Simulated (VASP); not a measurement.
Wanted: the native input for a VASP 6.6.1 run.

```
Task                   : single point
Functional             : r2SCAN
Potentials or basis    : VASP PAW PBE potentials, release 64 (Sr_sv)
Cutoff                 : 520 eV
k mesh                 : 5 × 5 × 5
Occupations            : fermi-dirac, width 0.1 eV
Spin                   : no spin polarisation
Dipole correction      : no
Further INCAR settings : ALGO = Normal; EDIFF = 1e-07; NBANDS = 50
```

The system is Sr.

```
Sr
1.0
     7.69368    0.00000    0.00000
     0.00000    7.69368    0.00000
     0.00000    0.00000    7.69368
Sr
8
Direct
  0.00000 0.00000 0.00000
  0.50000 0.50000 0.50000
  0.25000 0.00000 0.50000
  0.75000 0.00000 0.50000
  0.50000 0.25000 0.00000
  0.50000 0.75000 0.00000
  0.00000 0.50000 0.25000
  0.00000 0.50000 0.75000
```

The input as run:

POSCAR

```
Sr
1.0
    7.6936840406      0.0000000000      0.0000000000
    0.0000000000      7.6936840406      0.0000000000
    0.0000000000      0.0000000000      7.6936840406
Sr
8
Direct
    0.0000000000      0.0000000000      0.0000000000
    0.5000000000      0.5000000000      0.5000000000
    0.2500000000      1.0000000000      0.5000000000
    0.7500000000      1.0000000000      0.5000000000
    0.5000000000      0.2500000000      1.0000000000
    0.5000000000      0.7500000000      1.0000000000
    0.0000000000      0.5000000000      0.2500000000
    0.0000000000      0.5000000000      0.7500000000
```

INCAR.step1

```
SYSTEM = Sr
ALGO = Normal ; EDIFF = 1E-4
ENCUT = 520 ; GGA = PE
ISMEAR = -1 ; LASPH = .True.
LCHARG = .False. ; LREAL = .False.
LWAVE = .True. ; NBANDS = 50
NELM = 100 ; PREC = Accurate
SIGMA = 0.1
```

INCAR.step2

```
SYSTEM = Sr
ALGO = Normal ; EDIFF = 1E-7
ENCUT = 520 ; ISIF = 2
ISMEAR = -1 ; ISTART = 1
LASPH = .True. ; LCHARG = .False.
LMIXTAU = .True. ; LREAL = .False.
LWAVE = .False. ; METAGGA = R2SCAN
NBANDS = 50 ; NELM = 100
PREC = Accurate ; SIGMA = 0.1
```

KPOINTS

```
k-points
0
Gamma
  5 5 5
  0 0 0
```

Potentials or basis: VASP PAW PBE potentials, release 64 (Sr_sv).

Launch:

```console
$ cat potpaw_PBE.64/Sr_sv/POTCAR > POTCAR
$ cp INCAR.step1 INCAR
$ mpirun -np 1 vasp_std > vasp.out
$ cp INCAR.step2 INCAR
$ mpirun -np 1 vasp_std > vasp.out
```

Results of the run:

```yaml
Pressure: 0.0 GPa
Band_gap_on_the_k_mesh: zero (bands 40 and 41 overlap by 0.51 eV)
```

Caveat: the PAW data sets were made with another functional, which shifts forces and pressure a little.

Run time: 13 min on 1 thread of AMD EPYC 9R45 96-Core Processor (Zen 5) (shared host), peak memory 0.57 GiB.
